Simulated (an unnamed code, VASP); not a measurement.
# One calculation of LiCl, two programs

POSCAR

```
LiCl
1.0
    3.1605596008      0.0000000000      0.0000000000
    0.0000000000      3.2711235777      0.0000000000
    0.0000000000      0.0000000000      3.2711235777
Li Cl
1 1
Direct
    0.0000000000      0.0000000000      0.0000000000
    0.5000000000      0.5000000000      0.5000000000
```

The input INCAR.step1:

```
PREC = Accurate ; ENCUT = 520
EDIFF = 1E-5 ; ISMEAR = 0
SIGMA = 0.01 ; LREAL = F
LASPH = T ; NELM = 60
ALGO = Normal ; ISIF = 2
LWAVE = T ; LCHARG = F
NBANDS = 12 ; GGA = PE
```

File INCAR.step2:

```
PREC = Accurate ; ENCUT = 520
EDIFF = 1E-6 ; ISMEAR = 0
SIGMA = 0.01 ; LREAL = F
LASPH = T ; NELM = 60
ALGO = Normal ; ISIF = 2
LWAVE = F ; LCHARG = F
GGA = PE ; LHFCALC = T
HFSCREEN = 0.2079 ; PRECFOCK = Normal
NBANDS = 12 ; ISTART = 1
```

Contents of KPOINTS:

```
Automatic mesh
0
Gamma
  6 6 6
```

Input for the unnamed code:

```yaml
crystal:
  lattice:
    - [3.1605596008, 0.0, 0.0]
    - [0.0, 3.2711235777, 0.0]
    - [0.0, 0.0, 3.2711235777]
  atoms:
    - { symbol: Li, position: [0.0, 0.0, 0.0] }
    - { symbol: Cl, position: [0.5, 0.5, 0.5] }
kpoints:
  mp_grid: { grid: [6, 6, 6] }
  band_path:
    path:
      - [0.0, 0.0, 0.0]
      - [0.0, 0.5, 0.0]
      - [0.5, 0.5, 0.0]
      - [0.5, 0.5, 0.5]
      - [0.0, 0.5, 0.5]
    npoints: 1
hamiltonian:
  xc: hse06
scf:
  occupations: { method: fixed }
  n_extra_bands: 4
output:
  forces: true
  stress: true
  eigenvalues: true
  write_density: true
  write_potential: true
  elf: true
  volumetric_format: npy
```

Change from the starting cell: uniaxial_x strain -3.4%.

Alike in both runs: task single point; functional HSE06; k mesh 6 × 6 × 6; no spin polarisation.

|  | VASP | unnamed code |
| --- | --- | --- |
| version | VASP 6.6.1 | unnamed code |
| potentials or method | VASP PAW PBE potentials, release 64 (Li_sv, Cl) | plane waves, PAW |
| plane-wave cutoff (eV) | 520 | 420 |
| occupations | gaussian, width 0.01 eV | fixed |
| valence electrons in the cell | 10 | 10 |

The unnamed code gave:

| Property | Result |
| --- | --- |
| gap on the k mesh at the Fermi level (eV) | 5.61 |

Q: Estimate VASP's values.

A: gap on the k mesh at the Fermi level (eV): 5.62.

The unnamed code's warnings: stress exchange threshold loose, stress scf threshold loose.

Noted on VASP's run: the cutoff is under 1.25 times that of the potentials, so the pressure is a little rough.

Run times:

- unnamed code: 46 s of wall time on 4 threads (processor not recorded), started by `dft run input.yaml --threads 4 --pin off --max-ram 3686MiB --backend cpu --events-out ev --progress --plain --runs-dir out`.

Each run was timed once on a shared host, so it is rough. A time includes anything else that the run computed. The unnamed code was a development build. These times show the scale of the cost.
